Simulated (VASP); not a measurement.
# SnTe (Fm-3m) in VASP: single point with PBE

Aim: the single point of SnTe with PBE.

Program: VASP 6.6.1. These are calculated values, not measurements. Logs are shortened: lines on timing, memory, paths and dates and some standing lists are left out, and cuts for length are marked.

## 1. The cell of the first run

The structure is cubic, space group Fm-3m (No. 225). Conventional cell: a = 6.474 Å, b = 6.474 Å, c = 6.474 Å, α = 90.00°, β = 90.00°, γ = 90.00°. Within 4.3 Å of Sn (site symmetry m-3m) lie 6 Te at 3.24 Å. Within 4.3 Å of Te (site symmetry m-3m) lie 6 Sn at 3.24 Å.

## 2. Single point, PBE (33.93 Å³/atom)

INCAR

```
PREC     = Accurate       # precision mode
ENCUT    = 500            # plane-wave cutoff, eV
EDIFF    = 1E-6           # SCF threshold, eV
ISMEAR   = 0              # smearing method
SIGMA    = 0.01           # smearing width, eV
LREAL    = F              # projectors in reciprocal space
LASPH    = T              # aspherical terms in the spheres
NELM     = 120            # most SCF steps
ALGO     = Normal         # electronic algorithm
ISIF     = 2              # what is computed and relaxed
LWAVE    = F              # write WAVECAR
LCHARG   = F              # write CHGCAR
GGA      = PE             # functional
NBANDS   = 17             # bands
GGA_COMPAT= F
```

KPOINTS

```
Automatic mesh
0
Gamma
  10 10 10
```

POSCAR

```
SnTe
1.0
    0.0000000000      3.2372470430      3.2372470430
    3.2372470430      0.0000000000      3.2372470430
    3.2372470430      3.2372470430      0.0000000000
Sn Te
1 1
Direct
    0.0000000000      0.0000000000      0.0000000000
    0.5000000000      0.5000000000      0.5000000000
```

Potentials or basis: VASP PAW PBE potentials, release 64 (Sn_d, Te).

Launch:

```bash
$ cat potpaw_PBE.64/Sn_d/POTCAR potpaw_PBE.64/Te/POTCAR > POTCAR
$ mpirun -np 1 vasp_std > vasp.out
```

OUTCAR:

```text
PREC = Accurate
   ENCUT = 500
   EDIFF = 1E-6
   ISMEAR = 0
   LREAL = F
   LASPH = T
   NELM = 120
   ISIF = 2
   GGA = PE

 ion  position               nearest neighbor table
   1  0.000  0.000  0.000-   2 3.24   2 3.24   2 3.24   2 3.24   2 3.24   2 3.24
   2  0.500  0.500  0.500-   1 3.24   1 3.24   1 3.24   1 3.24   1 3.24   1 3.24

  LATTYP: Found a face centered cubic cell.
 ALAT       =     6.4744940860

  Lattice vectors:

 A1 = (   0.0000000000,   3.2372470430,   3.2372470430)
 A2 = (   3.2372470430,   0.0000000000,   3.2372470430)
 A3 = (   3.2372470430,   3.2372470430,   0.0000000000)

Analysis of symmetry for initial positions (statically):
=====================================================================
 Subroutine PRICEL returns:
 Original cell was already a primitive cell.

 Routine SETGRP: Setting up the symmetry group for a
 face centered cubic supercell.

 Subroutine GETGRP returns: Found 48 space group operations
 (whereof 48 operations were pure point group operations)
 out of a pool of 48 trial point group operations.

The static configuration has the point symmetry O_h .

Analysis of symmetry for dynamics (positions and initial velocities):
=====================================================================
 Subroutine PRICEL returns:
 Original cell was already a primitive cell.

 Routine SETGRP: Setting up the symmetry group for a
 face centered cubic supercell.

 Subroutine GETGRP returns: Found 48 space group operations
 (whereof 48 operations were pure point group operations)
 out of a pool of 48 trial point group operations.

The dynamic configuration has the point symmetry O_h .

 Subroutine INISYM returns: Found 48 space group operations
 (whereof 48 operations are pure point group operations),
 and found     1 'primitive' translations

----------------------------------------------------------------------------------------

                                     Primitive cell

  volume of cell :      67.8512

  direct lattice vectors                    reciprocal lattice vectors
     0.000000000  3.237247043  3.237247043    -0.154452222  0.154452222  0.154452222
     3.237247043  0.000000000  3.237247043     0.154452222 -0.154452222  0.154452222
     3.237247043  3.237247043  0.000000000     0.154452222  0.154452222 -0.154452222

  length of vectors
[... 73 lines left out ...]
   PREC   = accura    normal or accurate (medium, high low for compatibility)
   ISTART =      0    job   : 0-new  1-cont  2-samecut
   ICHARG =      2    charge: 1-file 2-atom 10-const
   ISPIN  =      1    spin polarized calculation?
   LNONCOLLINEAR =      F non collinear calculations
   LSORBIT =      F    spin-orbit coupling
   LASPH  =      T    aspherical Exc in radial PAW
   ENCUT  =  500.0 eV  36.75 Ry    6.06 a.u.   8.35  8.35  8.35*2*pi/ulx,y,z
   NELM   =    120;   NELMIN=  2; NELMDL= -5     # of ELM steps
   EDIFF  = 0.1E-05   stopping-criterion for ELM
   LREAL  =      F    real-space projection
   EDIFFG = 0.1E-04   stopping-criterion for IOM
   NSW    =      0    number of steps for IOM
   IBRION =     -1    ionic relax: 0-MD 1-quasi-New 2-CG
   NFREE  =      0    steps in history (QN), initial steepest desc. (CG)
   ISIF   =      2    stress and relaxation
   ISYM   =      2    0-nonsym 1-usesym 2-fastsym
   POTIM  = 0.5000    time-step for ionic-motion
   TEBEG  =    0.0;   TEEND  =   0.0 temperature during run
   PSTRESS=    0.0 pullay stress
   NELECT =      20.0000    total number of electrons
   NUPDOWN=      -1.0000    fix difference up-down
   EMIN   =  10.00;   EMAX   =-10.00  energy-range for DOS
   EFERMI =   0.00;   METHOD = LEGACY
   ISMEAR =     0;   SIGMA  =   0.01  broadening in eV -4-tet -1-fermi 0-gaus
   EFERMI_NEDOS =   21; number of points for ismear=-14 and -15
   IALGO  =     38    algorithm
   IMIX   =      4    mixing-type and parameters
     AMIX     =   0.40;   BMIX     =  1.00
     AMIX_MAG =   1.60;   BMIX_MAG =  1.00
  volume/ion in A,a.u.               =      33.93       228.94
  Fermi-wavevector in a.u.,A,eV,Ry     =   1.089513  2.058881 16.150633  1.187038
  Thomas-Fermi vector in A             =   2.225718
   LORBIT       =      0    0 simple, 1 ext, 2 COOP (PROOUT), +10 PAW based schemes
   GGA     = PE    functional components
   LHFCALC =     F    Hartree Fock is set to
   AEXX    =    0.0000 exact exchange contribution
   IVDW    =     0    specifies the selected vdW correction
   LEPSILON=     F    determine dielectric tensor
   LRPA    =     F    only Hartree local field effects (RPA)
 non-spin polarized calculation
 Gauss-broadening in eV      SIGMA  =   0.01
  energy-cutoff  :      500.00
  volume of cell :       67.85
 maximum number of plane-waves:      1759
 NGX is ok and might be reduce to    36

 number of electron      20.0000003 magnetization

 Free energy of the ion-electron system (eV)
  ---------------------------------------------------
  ext. energy  EPLUGINS =         0.00000000
  ---------------------------------------------------
  free energy    TOTEN  =        -7.55781178 eV

  energy without entropy =       -7.55781178  energy(sigma->0) =       -7.55781178

 E-fermi :   5.9741     XC(G=0):  -9.1336

 val. band max:        5.9093050533   @ k =   0.5000   0.0000   0.0000
 cond. band min:       6.0414370616   @ k =   0.5000   0.0000   0.0000
 fundamental gap:      0.1321320083
 Fermi energy:         5.9740845833

 k-point     1 :       0.0000    0.0000    0.0000
  band No.  band energies     occupation
      1     -15.9055      2.00000
      2     -15.9055      2.00000
      3     -15.9039      2.00000
      4     -15.9039      2.00000
      5     -15.9039      2.00000
      6      -6.2501      2.00000
[... 457 lines left out ...]
      4     -15.8982      2.00000
      5     -15.8979      2.00000
      6      -5.2417      2.00000
[... 9 lines left out ...]
     16      14.9510      0.00000
     17      15.4408      0.00000

 [... further k-points ...]
[... 5 lines left out ...]
  --------------------------------------------------------------------------------------
  -------------------------------------------------------------------------------------
  Total       -0.5019288     -0.5019288     -0.5019288      0.0000000     -0.0000000      0.0000000
  in kB      -11.8520975    -11.8520975    -11.8520975      0.0000000     -0.0000000      0.0000000
  external PRESSURE =     -11.8520975 kB  Pullay stress =       0.0000000 kB

 VOLUME and BASIS-vectors are now :
 -----------------------------------------------------------------------------
  energy-cutoff  :      500.00
  volume of cell :       67.85
      direct lattice vectors                 reciprocal lattice vectors
     0.000000000  3.237247043  3.237247043    -0.154452222  0.154452222  0.154452222
     3.237247043  0.000000000  3.237247043     0.154452222 -0.154452222  0.154452222
     3.237247043  3.237247043  0.000000000     0.154452222  0.154452222 -0.154452222

 POSITION                                       TOTAL-FORCE (eV/Angst)
 -----------------------------------------------------------------------------------
      0.00000      0.00000      0.00000         0.000000     -0.000000      0.000000
      3.23725      3.23725      3.23725        -0.000000      0.000000     -0.000000
 -----------------------------------------------------------------------------------
    total drift:                               -0.000000      0.000000      0.000000

  FREE ENERGIE OF THE ION-ELECTRON SYSTEM (eV)
  ---------------------------------------------------
  free  energy   TOTEN  =        -7.5578117802 eV

  energy  without entropy=       -7.5578117802  energy(sigma->0) =       -7.55781178
```

stdout:

```text
POSCAR found type information on POSCAR SnTe
 POSCAR found :  2 types and       2 ions
 scaLAPACK will be used
 LDA part: xc-table for (Slater+PW92), standard interpolation
 POSCAR, INCAR and KPOINTS ok, starting setup
 FFT: planning ... GRIDC
 FFT: planning ... GRID_SOFT
 FFT: planning ... GRID
 WAVECAR not read
 entering main loop
```

It used 62 s of CPU time on 1 thread of Intel Xeon 8481C (shared host).

What came out:

* Free energy: -7.5578 eV
* Pressure: -1.2 GPa
* Band gap on the k mesh: 0.13 eV

Caveat: semilocal functionals underestimate gaps, and a narrow one can read as zero; spin-orbit coupling is left out, which moves the levels of the heavy elements.
